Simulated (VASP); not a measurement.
Set up this calculation in VASP 6.6.1, as the native input.

```
Task                   : relaxation of cell and atoms
Functional             : PBE
Potentials or basis    : VASP PAW PBE potentials, release 64 (Sc_sv, Cr_pv)
Cutoff                 : 600 eV
k mesh                 : 12 × 12 × 10
Occupations            : gaussian, width 0.1 eV
Spin                   : no spin polarisation
Dipole correction      : no
Further INCAR settings : ALGO = Fast; EDIFF = 1e-06; IBRION = 2; EDIFFG = -0.01; NSW = 100; ISIF = 3
```

The structure of ScCr2 lies in POSCAR:

```
ScCr2
1.0
    3.5951427670      0.0000000000      0.0000000000
   -1.7975713835      3.1134849664      0.0000000000
    0.0000000000      0.0000000000      4.5010173044
Sc Cr
1 2
Direct
    0.0000000000      0.0000000000      0.0000000000
    0.3333333333      0.6666666667      0.5000000000
    0.6666666667      0.3333333333      0.5000000000
```

These files were run (other wordings do the same):

INCAR

```
PREC = Accurate ; ENCUT = 600
EDIFF = 1E-6 ; ISMEAR = 0
SIGMA = 0.1 ; LREAL = False
LASPH = True ; NELM = 60
ALGO = Fast ; ISIF = 3
LWAVE = False ; LCHARG = False
GGA = PE ; IBRION = 2
NSW = 100 ; EDIFFG = -0.01
```

KPOINTS

```
Automatic mesh
0
Gamma
  12 12 10
```

Potentials or basis: VASP PAW PBE potentials, release 64 (Sc_sv, Cr_pv).

Launch:

```sh
$ cat potpaw_PBE.64/Sc_sv/POTCAR potpaw_PBE.64/Cr_pv/POTCAR > POTCAR
$ mpirun -np 1 vasp_std > vasp.out
```

It gave:

```yaml
Energy_gained_by_relaxing: 2.2 meV/atom
Ionic_steps: 5
Pressure_after_relaxing: 0.0 GPa
Band_gap_on_the_k_mesh: zero (an odd number of electrons rules out a gap without spin polarisation)
```

Caveat: the run has no spin polarisation.

Wall time 7.7 min on 1 thread of Intel(R) Xeon(R) Platinum 8488C (Sapphire Rapids), with other jobs on the host, peak memory 0.29 GiB.
